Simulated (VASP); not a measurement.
# Nd2BeCl (P6/mmm) in VASP: single point with PBE

Aim: the single point of Nd2BeCl with PBE.

Everything below comes from runs of VASP 6.6.1. Logs are shortened: lines on timing, memory, paths and dates and some standing lists are left out, and cuts for length are marked.

### 1 The cell of the first run

The structure is hexagonal, space group P6/mmm (No. 191). Conventional cell: a = 5.444 Å, b = 5.444 Å, c = 3.971 Å, α = 90.00°, β = 90.00°, γ = 120.00°. Within 4.1 Å of Nd (site symmetry -6m2) lie 3 Cl at 3.14 Å and 5 Nd at 3.14 to 3.97 Å and 6 Be at 3.72 Å. Within 2.6 Å of Be (site symmetry 6/mmm) lie 2 Cl at 1.99 Å. Cl (site symmetry 6/mmm) has 2 Be at 1.99 Å within 2.6 Å.

The cell was generated, and may not be a known phase.

### 2 Single point, PBE

Input file INCAR:

```
ALGO = Normal ; EDIFF = 1E-6
ENCUT = 600 ; GGA = PE
GGA_COMPAT = False ; ISIF = 2
ISMEAR = 0 ; LASPH = True
LCHARG = True ; LELF = True
LMAXMIX = 6 ; LREAL = False
LVHAR = True ; LWAVE = False
NBANDS = 26 ; NELM = 200
PREC = Accurate ; SIGMA = 0.2
```

Input file KPOINTS:

```
k-points
0
Gamma
  5 5 4
```

Input file POSCAR:

```
Nd2BeCl
1.0
    5.4437414861      0.0000000000      0.0000000000
   -2.7218707430      4.7144184186      0.0000000000
    0.0000000000      0.0000000000      3.9713824483
Nd Be Cl
2 1 1
Direct
    0.3333333333      0.6666666667      0.5000000000
    0.6666666667      0.3333333333      0.5000000000
    0.0000000000      0.0000000000      0.0000000000
    0.0000000000      0.0000000000      0.5000000000
```

Potentials or basis: VASP PAW PBE potentials, release 64 (Nd, Be, Cl).

On the command line:

```console
$ cat potpaw_PBE.64/Nd/POTCAR potpaw_PBE.64/Be/POTCAR potpaw_PBE.64/Cl/POTCAR > POTCAR
$ mpirun -np 1 vasp_std > vasp.out
```

OUTCAR:

```text
EDIFF = 1E-6
   ENCUT = 600
   GGA = PE
   ISIF = 2
   ISMEAR = 0
   LASPH = True
   LREAL = False
   NELM = 200
   PREC = Accurate

 ion  position               nearest neighbor table
   1  0.333  0.667  0.500-   2 3.14   2 3.14   2 3.14
   2  0.667  0.333  0.500-   1 3.14   1 3.14   1 3.14
   3  0.000  0.000  0.000-   4 1.99   4 1.99
   4  0.000  0.000  0.500-   3 1.99   3 1.99

  LATTYP: Found a hexagonal cell.
 ALAT       =     5.4437414861
 C/A-ratio  =     0.7295317859

  Lattice vectors:

 A1 = (   5.4437414861,   0.0000000000,   0.0000000000)
 A2 = (  -2.7218707430,   4.7144184186,   0.0000000000)
 A3 = (   0.0000000000,   0.0000000000,   3.9713824483)

Analysis of symmetry for initial positions (statically):
=====================================================================
 Subroutine PRICEL returns:
 Original cell was already a primitive cell.

 Routine SETGRP: Setting up the symmetry group for a
 hexagonal supercell.

 Subroutine GETGRP returns: Found 24 space group operations
 (whereof 24 operations were pure point group operations)
 out of a pool of 24 trial point group operations.

The static configuration has the point symmetry D_6h.

Analysis of symmetry for dynamics (positions and initial velocities):
=====================================================================
 Subroutine PRICEL returns:
 Original cell was already a primitive cell.

 Routine SETGRP: Setting up the symmetry group for a
 hexagonal supercell.

 Subroutine GETGRP returns: Found 24 space group operations
 (whereof 24 operations were pure point group operations)
 out of a pool of 24 trial point group operations.

The dynamic configuration has the point symmetry D_6h.

 Subroutine INISYM returns: Found 24 space group operations
 (whereof 24 operations are pure point group operations),
 and found     1 'primitive' translations

----------------------------------------------------------------------------------------

                                     Primitive cell

  volume of cell :     101.9219
[... 68 lines left out ...]
   dimension x,y,z NGX =    48 NGY =   48 NGZ =   32
   dimension x,y,z NGXF=    96 NGYF=   96 NGZF=   64
   ions per type =               2   1   1
   NGX,Y,Z   is equivalent  to a cutoff of  14.66, 14.66, 13.40 a.u.
   NGXF,Y,Z  is equivalent  to a cutoff of  29.32, 29.32, 26.79 a.u.
 SYSTEM =  unknown system
   PREC   = accura    normal or accurate (medium, high low for compatibility)
   ISTART =      0    job   : 0-new  1-cont  2-samecut
   ICHARG =      2    charge: 1-file 2-atom 10-const
   ISPIN  =      1    spin polarized calculation?
   LNONCOLLINEAR =      F non collinear calculations
   LSORBIT =      F    spin-orbit coupling
   LASPH  =      T    aspherical Exc in radial PAW
   ENCUT  =  600.0 eV  44.10 Ry    6.64 a.u.  10.87 10.87  7.93*2*pi/ulx,y,z
   NELM   =    200;   NELMIN=  2; NELMDL= -5     # of ELM steps
   EDIFF  = 0.1E-05   stopping-criterion for ELM
   LREAL  =      F    real-space projection
[... 7 lines left out ...]
   TEBEG  =    0.0;   TEEND  =   0.0 temperature during run
   PSTRESS=    0.0 pullay stress
   NELECT =      37.0000    total number of electrons
   NUPDOWN=      -1.0000    fix difference up-down
   EMIN   =  10.00;   EMAX   =-10.00  energy-range for DOS
   EFERMI =   0.00;   METHOD = LEGACY
   ISMEAR =     0;   SIGMA  =   0.20  broadening in eV -4-tet -1-fermi 0-gaus
   EFERMI_NEDOS =   21; number of points for ismear=-14 and -15
   IALGO  =     38    algorithm
   IMIX   =      4    mixing-type and parameters
     AMIX     =   0.40;   BMIX     =  1.00
     AMIX_MAG =   1.60;   BMIX_MAG =  1.00
  volume/ion in A,a.u.               =      25.48       171.95
  Fermi-wavevector in a.u.,A,eV,Ry     =   1.167848  2.206913 18.556561  1.363869
  Thomas-Fermi vector in A             =   2.304343
   LORBIT       =      0    0 simple, 1 ext, 2 COOP (PROOUT), +10 PAW based schemes
   GGA     = PE    functional components
   LHFCALC =     F    Hartree Fock is set to
   AEXX    =    0.0000 exact exchange contribution
   IVDW    =     0    specifies the selected vdW correction
   LEPSILON=     F    determine dielectric tensor
   LRPA    =     F    only Hartree local field effects (RPA)
 non-spin polarized calculation
 Gauss-broadening in eV      SIGMA  =   0.20
  energy-cutoff  :      600.00
  volume of cell :      101.92
 maximum number of plane-waves:      3424
 NGX is ok and might be reduce to    48

 number of electron      36.9999998 magnetization

 Free energy of the ion-electron system (eV)
  ---------------------------------------------------
  ext. energy  EPLUGINS =         0.00000000
  ---------------------------------------------------
  free energy    TOTEN  =       -14.30436581 eV

  energy without entropy =      -13.57653570  energy(sigma->0) =      -13.94045075

 E-fermi :   4.9361     XC(G=0):  -9.6934

 val. band max:        4.9360657770   @ k =   0.2000   0.0000   0.5000
 cond. band min:       4.9420065450   @ k =   0.4000   0.0000   0.0000
 fundamental gap:      0.0059407679
 Fermi energy:         4.9361229581

 k-point     1 :       0.0000    0.0000    0.0000
  band No.  band energies     occupation
      1     -32.3903      2.00000
      2     -32.0270      2.00000
      3     -14.3251      2.00000
      4     -14.3251      2.00000
      5     -14.0448      2.00000
      6     -13.4917      2.00000
[... 424 lines left out ...]
     25       5.1627      0.10920
     26       5.1809      0.08345

------------------------ aborting loop because EDIFF is reached ----------------------------------------

  FORCE on cell =-STRESS in cart. coord.  units (eV):
  Direction    XX          YY          ZZ          XY          YZ          ZX
  --------------------------------------------------------------------------------------
  -------------------------------------------------------------------------------------
  Total       -5.0421149     -5.0421149     -0.0964888     -0.0000000      0.0000000      0.0000000
  in kB      -79.2603507    -79.2603507     -1.5167722     -0.0000000      0.0000000      0.0000000
  external PRESSURE =     -53.3458245 kB  Pullay stress =       0.0000000 kB

 VOLUME and BASIS-vectors are now :
 -----------------------------------------------------------------------------
  energy-cutoff  :      600.00
  volume of cell :      101.92
      direct lattice vectors                 reciprocal lattice vectors
     5.443741486  0.000000000  0.000000000     0.183697187  0.106057621  0.000000000
    -2.721870743  4.714418419  0.000000000     0.000000000  0.212115241  0.000000000
     0.000000000  0.000000000  3.971382448     0.000000000  0.000000000  0.251801486

 POSITION                                       TOTAL-FORCE (eV/Angst)
 -----------------------------------------------------------------------------------
     -0.00000      3.14295      1.98569        -0.000000     -0.000000     -0.000000
      2.72187      1.57147      1.98569         0.000000      0.000000      0.000000
      0.00000      0.00000      0.00000         0.000000      0.000000      0.000000
      0.00000      0.00000      1.98569         0.000000      0.000000      0.000000
 -----------------------------------------------------------------------------------
    total drift:                               -0.000000      0.000000     -0.000000

  FREE ENERGIE OF THE ION-ELECTRON SYSTEM (eV)
  ---------------------------------------------------
  free  energy   TOTEN  =       -14.3043658059 eV

  energy  without entropy=      -13.5765356978  energy(sigma->0) =      -13.94045075
```

Wall time 8.2 min (1 thread of Intel Xeon 8481C, shared host); peak memory 0.29 GiB.

What came out:

```
Free energy            : -14.3044 eV
Pressure               : -5.3 GPa
Band gap on the k mesh : zero (an odd number of electrons rules out a gap without spin polarisation)
```

Stress tensor (GPa, compression positive):
```
-7.93  0.00  0.00
 0.00 -7.93  0.00
 0.00  0.00 -0.15
```

Levels at points of the mesh, in eV from the Fermi level:
| k point | band 16 | band 17 | band 18 | band 19 | band 20 | band 21 |
| --- | --- | --- | --- | --- | --- | --- |
| (0.00, 0.00, 0.00) | -0.01 | -0.01 | 0.08 | 0.10 | 0.10 | 0.16 |
| (0.00, 0.00, 0.50) | -0.48 | -0.33 | -0.05 | -0.01 | 0.11 | 0.11 |

Caveat: the k points lie up to 0.40 Å⁻¹ apart, too coarse for converged energies and pressures of a metal; the highest band is partly filled, so the run has too few bands; spin-orbit coupling is left out, which moves the levels of the heavy elements; the run has no spin polarisation; semilocal functionals describe open f shells poorly, which spoils levels, moments and volumes. Spin polarisation is off, so any magnetic state and its effect on volume and gap are missing.
